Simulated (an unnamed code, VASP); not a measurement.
## IrRh5: VASP beside the unnamed code

```
CELL_PARAMETERS angstrom
2.72626 0.00000 0.00000
0.00000 2.72626 0.00000
0.00000 0.00000 11.40114
ATOMIC_POSITIONS crystal
Ir 0.00000 0.00000 0.00000
Rh 0.00000 0.00000 0.66539
Rh 0.50000 0.50000 0.83395
Rh 0.50000 0.50000 0.16605
Rh 0.00000 0.00000 0.33461
Rh 0.50000 0.50000 0.50000
```

Alike in both runs: functional PBE; k mesh 6 × 6 × 2; occupations gaussian, width 0.1 eV; no spin polarisation.

The unnamed code relaxed the structure, and its values are those at the end. VASP's run is a single point on that final structure, the one shown.

|  | VASP | unnamed code |
| --- | --- | --- |
| version | VASP 6.6.1 | unnamed code |
| potentials or method | VASP PAW PBE potentials, release 64 (Ir, Rh_pv) | scalar-relativistic, plane waves, PAW |
| plane-wave cutoff (eV) | 520 | 420 |
| valence electrons in the cell | 84 | 102 |

```tsv
	VASP	unnamed code	unnamed code less VASP
gap on the k mesh at the Fermi level (eV)	none	none	-
pressure (GPa)	0.1	0.0	-0.12
rms of the force components (eV/Å)	0.004	0.007	+0.0028
```

A gap of «none» marks a metal or a gap that the smearing closes. VASP's potentials hold 84 valence electrons a cell and the unnamed code's 102, so a difference there can come from the potentials and not from the codes.

The k mesh is coarse, so the values compare programs but aren't converged. Neither program's run includes spin-orbit coupling.

Time and hardware:

- unnamed code: 20 s of wall time on 1 thread of an Intel Xeon Platinum 8488C (Sapphire Rapids), started by `dft run input.yaml --threads 1 --pin off --max-ram 2560MiB --backend cpu --events-out ev --progress --plain --runs-dir out`.

Each run was timed once on a shared host, so it is rough. The unnamed code's time covers its whole relaxation, of 5 steps. The unnamed code was a development build. These times show the scale of the cost.
